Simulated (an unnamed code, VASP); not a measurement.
Al36SnCl4: VASP beside the unnamed code

```
Al Sn Cl
1.0
     8.44864    0.00000    0.00000
     0.00000    8.44864    0.00000
     0.00000    0.00000   26.62989
Al Sn Cl
36 1 4
Direct
  0.16667 0.16667 0.30041
  0.16667 0.50000 0.30041
  0.16667 0.83333 0.30041
  0.50000 0.16667 0.30041
  0.50000 0.50000 0.30041
  0.50000 0.83333 0.30041
  0.83333 0.16667 0.30041
  0.83333 0.50000 0.30041
  0.83333 0.83333 0.30041
  0.33333 0.33333 0.37519
  0.33333 0.66667 0.37519
  0.33333 0.00000 0.37519
  0.66667 0.33333 0.37519
  0.66667 0.66667 0.37519
  0.66667 0.00000 0.37519
  0.00000 0.33333 0.37519
  0.00000 0.66667 0.37519
  0.00000 0.00000 0.37519
  0.50741 0.50363 0.45475
  0.50572 0.83937 0.45650
  0.50266 0.17213 0.45569
  0.84296 0.50198 0.45869
  0.83371 0.83499 0.45279
  0.83443 0.16714 0.46039
  0.17253 0.50097 0.45803
  0.17124 0.83470 0.45276
  0.16448 0.16863 0.45748
  0.68214 0.68360 0.53162
  0.65517 0.01406 0.54043
  0.67094 0.34810 0.53245
  0.01479 0.67200 0.53382
  0.98909 0.98090 0.53379
  0.00660 0.32321 0.54135
  0.34583 0.67184 0.53167
  0.32476 0.99761 0.52977
  0.34440 0.33451 0.53190
  0.59310 0.72470 0.63618
  0.57597 0.04269 0.62490
  0.84113 0.76952 0.68026
  0.00712 0.12745 0.60720
  0.02449 0.51153 0.60577
```

Alike in both runs: task single point; functional PBE; dispersion D3(BJ); k mesh 3 × 3 × 1; occupations gaussian, width 0.1 eV; no spin polarisation.

|  | VASP | unnamed code |
| --- | --- | --- |
| version | VASP 6.6.1 | unnamed code |
| potentials or method | VASP PAW PBE potentials, release 64 (Al, Sn_d, Cl) | scalar-relativistic, plane waves, PAW |
| plane-wave cutoff (eV) | 520 | 420 |
| valence electrons in the cell | 150 | 150 |

|  | VASP | unnamed code | unnamed code less VASP |
| --- | --- | --- | --- |
| gap on the k mesh at the Fermi level (eV) | none | none | - |
| rms of the force components (eV/Å) | 0.141 | 0.141 | +0.0006 |

Atom by atom the forces differ by 0.004 eV/Å (rms over components). A gap of «none» marks a metal or a gap that the smearing closes.

Run times:

- unnamed code: 31 s of wall time on 4 threads of an Intel Xeon Platinum 8375C (Ice Lake), started by `dft run input.yaml --threads 4 --pin off --max-ram 10240MiB --backend cpu --events-out ev --progress --plain --runs-dir out`.

Each run was timed once on a shared host, so it is rough. A time includes anything else that the run computed. The unnamed code was a development build.
